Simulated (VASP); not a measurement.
# Mg (I4/mmm) in VASP: a series of runs

Mg is run at these levels: PBEsol; tasks: single point.

Everything below comes from runs of VASP 6.6.1. Logs are shortened: lines on timing, memory, paths and dates and some standing lists are left out, and cuts for length are marked.

## (1) The cell of the first run

The structure is tetragonal, space group I4/mmm (No. 139). Conventional cell: a = 3.899 Å, b = 3.899 Å, c = 3.260 Å, α = 90.00°, β = 90.00°, γ = 90.00°. Mg (site symmetry 4/mmm) has 14 Mg at 3.20 to 3.90 Å within 4.2 Å.

## (2) Single point, PBEsol

The input, INCAR:

```
  ALGO = Normal
  EDIFF = 1E-6
  ENCUT = 520
  GGA = PS
  ISIF = 2
  ISMEAR = 0
  LASPH = T
  LCHARG = T
  LELF = T
  LREAL = F
  LVHAR = T
  LWAVE = F
  NBANDS = 7
  NELM = 80
  PREC = Accurate
  SIGMA = 0.15
```

The input, KPOINTS:

```
k-points
0
Gamma
  18 18 18
```

The input, POSCAR:

```
Mg
1.0
   -1.9495000000      1.9495000000      1.6301500000
    1.9495000000     -1.9495000000      1.6301500000
    1.9495000000      1.9495000000     -1.6301500000
Mg
1
Direct
    0.0000000000      0.0000000000      0.0000000000
```

Potentials or basis: VASP PAW PBE potentials, release 64 (Mg).

Launch:

```sh
$ cat potpaw_PBE.64/Mg/POTCAR > POTCAR
$ mpirun -np 1 vasp_std > vasp.out
```

OUTCAR:

```text
EDIFF = 1E-6
   ENCUT = 520
   GGA = PS
   ISIF = 2
   ISMEAR = 0
   LASPH = T
   LREAL = F
   NELM = 80
   PREC = Accurate

 ion  position               nearest neighbor table
   1  0.000  0.000  0.000-

  LATTYP: Found a body centered tetragonal cell.
 ALAT       =     3.8990000000
 C/A-ratio  =     0.8361887664

  Lattice vectors:

 A1 = (  -1.9495000000,   1.9495000000,   1.6301500000)
 A2 = (   1.9495000000,  -1.9495000000,   1.6301500000)
 A3 = (   1.9495000000,   1.9495000000,  -1.6301500000)

Analysis of symmetry for initial positions (statically):
=====================================================================
 Subroutine PRICEL returns:
 Original cell was already a primitive cell.

 Routine SETGRP: Setting up the symmetry group for a
 body centered tetragonal supercell.

 Subroutine GETGRP returns: Found 16 space group operations
 (whereof 16 operations were pure point group operations)
 out of a pool of 16 trial point group operations.

The static configuration has the point symmetry D_4h.

Analysis of symmetry for dynamics (positions and initial velocities):
=====================================================================
 Subroutine PRICEL returns:
 Original cell was already a primitive cell.

 Routine SETGRP: Setting up the symmetry group for a
 body centered tetragonal supercell.

 Subroutine GETGRP returns: Found 16 space group operations
 (whereof 16 operations were pure point group operations)
 out of a pool of 16 trial point group operations.

The dynamic configuration has the point symmetry D_4h.

 Subroutine INISYM returns: Found 16 space group operations
 (whereof 16 operations are pure point group operations),
 and found     1 'primitive' translations

----------------------------------------------------------------------------------------

                                     Primitive cell

  volume of cell :      24.7819

  direct lattice vectors                    reciprocal lattice vectors
    -1.949500000  1.949500000  1.630150000     0.000000000  0.256476019  0.306720240
     1.949500000 -1.949500000  1.630150000     0.256476019  0.000000000  0.306720240
     1.949500000  1.949500000 -1.630150000     0.256476019  0.256476019  0.000000000

  length of vectors
     3.202887685  3.202887685  3.202887685     0.399821528  0.399821528  0.362711865

  position of ions in fractional coordinates (direct lattice)
     0.000000000  0.000000000  0.000000000

  ion indices of the primitive-cell ions
   primitive index   ion index
                 1           1

----------------------------------------------------------------------------------------

 KPOINTS: k-points

Automatic generation of k-mesh.
 Grid dimensions read from file:
 generate k-points for:   18   18   18

 Generating k-lattice:

  Cartesian coordinates                     Fractional coordinates (reciprocal lattice)
     0.000000000  0.014248668  0.017040013     0.055555556  0.000000000 -0.000000000
     0.014248668  0.000000000  0.017040013     0.000000000  0.055555556 -0.000000000
     0.014248668  0.014248668  0.000000000     0.000000000  0.000000000  0.055555556

  Length of vectors
     0.022212307  0.022212307  0.020150659

  Shift w.r.t. Gamma in fractional coordinates (k-lattice)
     0.000000000  0.000000000  0.000000000

 Subroutine IBZKPT returns following result:
 ===========================================

 Found    480 irreducible k-points:

 Following reciprocal coordinates:
            Coordinates               Weight
  0.000000  0.000000  0.000000      1.000000
  0.055556 -0.000000  0.000000      8.000000
  0.111111 -0.000000  0.000000      8.000000
  0.166667  0.000000  0.000000      8.000000
  0.222222 -0.000000  0.000000      8.000000
  0.277778  0.000000 -0.000000      8.000000
[... 16 lines left out ...]
 -0.277778  0.055556  0.000000     16.000000
 -0.222222  0.055556 -0.000000     16.000000
 [... further k-points ...]
   k-points           NKPTS =    480   k-points in BZ     NKDIM =    480   number of bands    NBANDS=      7
   number of dos      NEDOS =    301   number of ions     NIONS =      1
   total plane-waves  NPLWV =  13824
   dimension x,y,z NGX =    24 NGY =   24 NGZ =   24
   dimension x,y,z NGXF=    48 NGYF=   48 NGZF=   48
   ions per type =               1
   NGX,Y,Z   is equivalent  to a cutoff of  12.46, 12.46, 12.46 a.u.
   NGXF,Y,Z  is equivalent  to a cutoff of  24.91, 24.91, 24.91 a.u.
 SYSTEM =  unknown system
   PREC   = accura    normal or accurate (medium, high low for compatibility)
   ISTART =      0    job   : 0-new  1-cont  2-samecut
   ICHARG =      2    charge: 1-file 2-atom 10-const
   ISPIN  =      1    spin polarized calculation?
   LNONCOLLINEAR =      F non collinear calculations
   LSORBIT =      F    spin-orbit coupling
   LASPH  =      T    aspherical Exc in radial PAW
   ENCUT  =  520.0 eV  38.22 Ry    6.18 a.u.   5.96  5.96  5.96*2*pi/ulx,y,z
   NELM   =     80;   NELMIN=  2; NELMDL= -5     # of ELM steps
   EDIFF  = 0.1E-05   stopping-criterion for ELM
   LREAL  =      F    real-space projection
   EDIFFG = 0.1E-04   stopping-criterion for IOM
   NSW    =      0    number of steps for IOM
   IBRION =     -1    ionic relax: 0-MD 1-quasi-New 2-CG
   NFREE  =      0    steps in history (QN), initial steepest desc. (CG)
   ISIF   =      2    stress and relaxation
   ISYM   =      2    0-nonsym 1-usesym 2-fastsym
   POTIM  = 0.5000    time-step for ionic-motion
   TEBEG  =    0.0;   TEEND  =   0.0 temperature during run
   PSTRESS=    0.0 pullay stress
   NELECT =       2.0000    total number of electrons
   NUPDOWN=      -1.0000    fix difference up-down
   EMIN   =  10.00;   EMAX   =-10.00  energy-range for DOS
   EFERMI =   0.00;   METHOD = LEGACY
   ISMEAR =     0;   SIGMA  =   0.15  broadening in eV -4-tet -1-fermi 0-gaus
   EFERMI_NEDOS =   21; number of points for ismear=-14 and -15
   IALGO  =     38    algorithm
   IMIX   =      4    mixing-type and parameters
     AMIX     =   0.40;   BMIX     =  1.00
     AMIX_MAG =   1.60;   BMIX_MAG =  1.00
  volume/ion in A,a.u.               =      24.78       167.24
  Fermi-wavevector in a.u.,A,eV,Ry     =   0.707468  1.336921  6.809866  0.500511
  Thomas-Fermi vector in A             =   1.793524
   LORBIT       =      0    0 simple, 1 ext, 2 COOP (PROOUT), +10 PAW based schemes
   GGA     = PS    functional components
   LHFCALC =     F    Hartree Fock is set to
   AEXX    =    0.0000 exact exchange contribution
   IVDW    =     0    specifies the selected vdW correction
   LEPSILON=     F    determine dielectric tensor
   LRPA    =     F    only Hartree local field effects (RPA)
 non-spin polarized calculation
 Gauss-broadening in eV      SIGMA  =   0.15
  energy-cutoff  :      520.00
  volume of cell :       24.78
 maximum number of plane-waves:       689
   NGX = 11   NGY = 11   NGZ = 11

 number of electron       2.0000000 magnetization

 Free energy of the ion-electron system (eV)
  ---------------------------------------------------
  ext. energy  EPLUGINS =         0.00000000
  ---------------------------------------------------
  free energy    TOTEN  =        -1.66939609 eV

  energy without entropy =       -1.66351330  energy(sigma->0) =       -1.66645469

 E-fermi :   2.2051     XC(G=0):  -8.2962

 val. band max:        2.1960441963   @ k =   0.3333   0.3333   0.0556
 cond. band min:       2.2106668080   @ k =  -0.4444   0.5000   0.2222
 fundamental gap:      0.0146226117
 Fermi energy:         2.2051367469

 k-point     1 :       0.0000    0.0000    0.0000
  band No.  band energies     occupation
      1      -4.3993      2.00000
      2      12.6379      0.00000
      3      14.4857      0.00000
      4      14.4857      0.00000
      5      14.8041      0.00000
      6      16.2814      0.00000
      7      16.2814      0.00000

 k-point     2 :       0.0556   -0.0000    0.0000
  band No.  band energies     occupation
      1      -4.3249      2.00000
      2      12.2769      0.00000
      3      13.7989      0.00000
      4      14.9594      0.00000
      5      15.0564      0.00000
      6      15.7188      0.00000
      7      15.7222      0.00000

 k-point     3 :       0.1111   -0.0000    0.0000
  band No.  band energies     occupation
      1      -4.1020      2.00000
      2      11.6477      0.00000
      3      12.8252      0.00000
      4      13.6348      0.00000
      5      14.6387      0.00000
      6      15.9932      0.00000
      7      16.0378      0.00000

 k-point     4 :       0.1667    0.0000    0.0000
  band No.  band energies     occupation
      1      -3.7315      2.00000
      2      11.0545      0.00000
      3      11.2079      0.00000
      4      12.6853      0.00000
      5      13.6327      0.00000
      6      15.4934      0.00000
      7      17.2790      0.00000

 k-point     5 :       0.2222   -0.0000    0.0000
  band No.  band energies     occupation
      1      -3.2152      2.00000
      2       9.3710      0.00000
      3      10.5608      0.00000
      4      12.0952      0.00000
      5      12.7191      0.00000
      6      14.7541      0.00000
      7      17.7143      0.00000
[... 161 lines left out ...]
 k-point    22 :      -0.3333    0.0556    0.0000
  band No.  band energies     occupation
      1      -2.1949      2.00000
      2       6.8975      0.00000
      3       9.0714      0.00000
      4      11.4486      0.00000
      5      12.0078      0.00000
      6      14.6708      0.00000
      7      19.2173      0.00000

 k-point    23 :      -0.2778    0.0556    0.0000
  band No.  band energies     occupation
      1      -2.9129      2.00000
      2       8.5869      0.00000
      3       9.4686      0.00000
      4      11.8635      0.00000
      5      12.6855      0.00000
      6      15.3447      0.00000
      7      18.7675      0.00000

 k-point    24 :      -0.2222    0.0556   -0.0000
  band No.  band energies     occupation
      1      -3.4884      2.00000
      2       9.7292      0.00000
      3      10.6134      0.00000
      4      12.3899      0.00000
      5      13.5145      0.00000
      6      16.0579      0.00000
      7      17.8243      0.00000

 [... further k-points ...]

------------------------ aborting loop because EDIFF is reached ----------------------------------------

  FORCE on cell =-STRESS in cart. coord.  units (eV):
  Direction    XX          YY          ZZ          XY          YZ          ZX
  --------------------------------------------------------------------------------------
  -------------------------------------------------------------------------------------
  Total       -0.4734099     -0.4734099     -0.2637619      0.0000000      0.0000000      0.0000000
  in kB      -30.6065126    -30.6065126    -17.0525230      0.0000000      0.0000000      0.0000000
  external PRESSURE =     -26.0885160 kB  Pullay stress =       0.0000000 kB

 VOLUME and BASIS-vectors are now :
 -----------------------------------------------------------------------------
  energy-cutoff  :      520.00
  volume of cell :       24.78
      direct lattice vectors                 reciprocal lattice vectors
    -1.949500000  1.949500000  1.630150000     0.000000000  0.256476019  0.306720240
     1.949500000 -1.949500000  1.630150000     0.256476019  0.000000000  0.306720240
     1.949500000  1.949500000 -1.630150000     0.256476019  0.256476019  0.000000000

 POSITION                                       TOTAL-FORCE (eV/Angst)
 -----------------------------------------------------------------------------------
      0.00000      0.00000      0.00000        -0.000000     -0.000000     -0.000000
 -----------------------------------------------------------------------------------
    total drift:                               -0.000000      0.000000      0.000000

  FREE ENERGIE OF THE ION-ELECTRON SYSTEM (eV)
  ---------------------------------------------------
  free  energy   TOTEN  =        -1.6693960896 eV

  energy  without entropy=       -1.6635132953  energy(sigma->0) =       -1.66645469
```

Wall time 26 s (1 thread of AMD EPYC 9R45 (Zen 5), shared host); peak memory 0.18 GiB.

What came out:

- Free energy: -1.6694 eV
- Pressure: -2.6 GPa
- Band gap on the k mesh: zero (bands 1 and 2 overlap by 4.29 eV)

Stress tensor (GPa, compression positive):
```
-3.06  0.00  0.00
 0.00 -3.06  0.00
 0.00  0.00 -1.71
```

Levels at points of the mesh, in eV from the Fermi level:
```csv
k point,band 1,band 2,band 3,band 4
"(0.00, 0.00, 0.00)",-6.60,10.43,12.28,12.28
"(0.50, 0.00, 0.00)",-1.04,-0.39,7.55,8.06
"(0.50, 0.50, 0.00)",-1.80,-1.70,10.72,11.01
"(0.50, 0.50, 0.50)",2.44,2.44,3.24,3.58
```

Caveat: the PAW data sets were made with another functional, which shifts forces and pressure a little.

(Continued in part 2 of 2.)

The gap in the log of VASP goes by the Fermi energy; the results here count the filled bands.